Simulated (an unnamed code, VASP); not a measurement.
**One calculation of HfSiO4, two programs**

```
CELL_PARAMETERS angstrom
2.57336 1.48573 5.43715
-2.57336 1.48573 5.43715
0.00000 -2.97146 5.43715
ATOMIC_POSITIONS crystal
Hf 0.53061 0.53061 0.53061
Si 0.88385 0.88385 0.88385
O 0.05585 0.53304 0.05585
O 0.53304 0.05585 0.05585
O 0.05585 0.05585 0.53304
O 0.42369 0.42369 0.42369
```

Alike in both runs: functional PBE; k mesh 6 × 6 × 6; occupations gaussian, width 0.02 eV; no spin polarisation.

The unnamed code relaxed the structure, and its values are those at the end. VASP's run is a single point on that final structure, the one shown.

|  | VASP | unnamed code |
| --- | --- | --- |
| version | VASP 6.6.1 | unnamed code |
| potentials or method | VASP PAW PBE potentials, release 64 (Hf_pv, Si, O) | scalar-relativistic, plane waves, PAW |
| plane-wave cutoff (eV) | 520 | 420 |
| valence electrons in the cell | 38 | 54 |

|  | VASP | unnamed code | unnamed code less VASP |
| --- | --- | --- | --- |
| gap on the k mesh at the Fermi level (eV) | 3.37 | 3.38 | +0.008 |
| least direct gap on the mesh (eV) | 3.37 | 3.38 | +0.008 |
| pressure (GPa) | -0.1 | 0.0 | +0.09 |
| rms of the force components (eV/Å) | 0.055 | 0.002 | -0.0529 |

VASP's potentials hold 38 valence electrons a cell and the unnamed code's 54, so a difference there can come from the potentials and not from the codes.

Neither program's run includes spin-orbit coupling.

Run times:

- unnamed code: 154 s of wall time on 1 thread of an Intel Xeon at 2.7 GHz, started by `dft run input.yaml --threads 1 --pin off --max-ram 2560MiB --backend cpu --events-out ev --progress --plain --runs-dir out`.

Each time is that of a single run on a host shared with other jobs, which can slow it. The unnamed code's time covers its whole relaxation, of 11 steps. The unnamed code was a development build. These times show the scale of the cost.
